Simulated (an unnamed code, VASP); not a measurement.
**MgAlC2N2 in VASP and in the unnamed code**

```xyz
6
Lattice="3.5119 0.0000 0.0000 0.9095 3.9071 0.0000 1.4461 1.2780 7.2094" Properties=species:S:1:pos:R:3 pbc="T T T"
Mg    0.0000    0.0000    0.0000
Al    2.4790    0.6390    3.6047
C     1.5174    2.6414    1.3960
C     4.3502    2.5436    5.8133
N     1.8765    1.8935    2.2210
N     3.9910    3.2916    4.9884
```

Alike in both runs: task relaxation of cell and atoms; functional PBE; k mesh 6 × 4 × 4; occupations gaussian, width 0.1 eV; no spin polarisation.

```csv
,VASP,unnamed code
version,VASP 6.6.1,unnamed code
potentials or method,"VASP PAW PBE potentials, release 64 (Mg, Al, C, N), cutoff 600 eV","scalar-relativistic, plane waves, PAW"
valence electrons in the cell,23,31
```

VASP gave:

```
gap on the k mesh at the Fermi level, each at its own relaxed structure (eV)  : none
relaxed volume (Å³/atom)                                                      : 10.41
relaxed length of the cell vector where the two differ most in proportion (Å) : 3.049
```

Problem. Estimate the unnamed code's values.

Solution. gap on the k mesh at the Fermi level, each at its own relaxed structure (eV): none; relaxed volume (Å³/atom): 10.45; relaxed length of the cell vector where the two differ most in proportion (Å): 3.057.

A gap of «none» marks a metal or a gap that the smearing closes. VASP's potentials hold 23 valence electrons a cell and the unnamed code's 31, so a difference there can come from the potentials and not from the codes.

The k mesh is coarse, so the values compare programs but aren't converged. Noted on VASP's run: the standard files for N, O and F lose accuracy on very short bonds; the volume moved by over 15 %.

Time and hardware:

|  | VASP | unnamed code |
| --- | --- | --- |
| wall time | not given | 155 s |
| run on | 1 core | 1 thread |
| processor | Intel Xeon Platinum 8259CL (Skylake/Cascade Lake) | Arm Neoverse V1 |
| launch command | `mpirun -np 1 vasp_std > vasp.out` | `dft run input.yaml --threads 1 --pin off --max-ram 2560MiB --backend cpu --events-out ev --progress --plain --runs-dir out` |

Each time is that of a single run on a shared host, so it is rough. The unnamed code's time covers its whole relaxation, of 22 steps. The unnamed code was a development build.
